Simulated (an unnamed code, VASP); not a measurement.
**GaP in VASP and in the unnamed code**

```xyz
2
Lattice="-0.0145 2.7402 2.7641 2.7402 -0.0145 2.7641 2.7257 2.7257 0.0000" Properties=species:S:1:pos:R:3 pbc="T T T"
Ga    0.0000    0.0000   -0.0039
P     1.3629    1.3629    1.3860
```

Change from the starting cell: strained cell.

Alike in both runs: task relaxation of the atoms; functional PBE; k mesh 8 × 8 × 8; occupations gaussian, width 0.02 eV; no spin polarisation.

|  | VASP | unnamed code |
| --- | --- | --- |
| version | VASP 6.6.1 | unnamed code |
| potentials or method | VASP PAW PBE potentials, release 64 (Ga_d, P) | scalar-relativistic, plane waves, PAW |
| plane-wave cutoff (eV) | 450 | 420 |
| valence electrons in the cell | 18 | 18 |

```csv
,VASP,unnamed code,unnamed code less VASP
"gap on the k mesh at the Fermi level, each at its own relaxed structure (eV)",1.49,1.49,+0.002
```

The unnamed code's warnings: stress scf threshold loose.

Run times:

|  | VASP | unnamed code |
| --- | --- | --- |
| wall time | not given | 2.1 s |
| run on | 1 core | 4 threads |
| processor | virtual AMD Turin | Intel Xeon Platinum 8488C (Sapphire Rapids) |
| launch command | `mpirun -np 1 vasp_std > vasp.out` | `dft run input.yaml --threads 4 --pin off --max-ram 10240MiB --backend cpu --events-out ev --progress --plain --runs-dir out` |

Each run was timed once on a host shared with other jobs, which can slow it. The unnamed code's time covers its whole relaxation, of 2 steps. The unnamed code was a development build. These times show the scale of the cost.
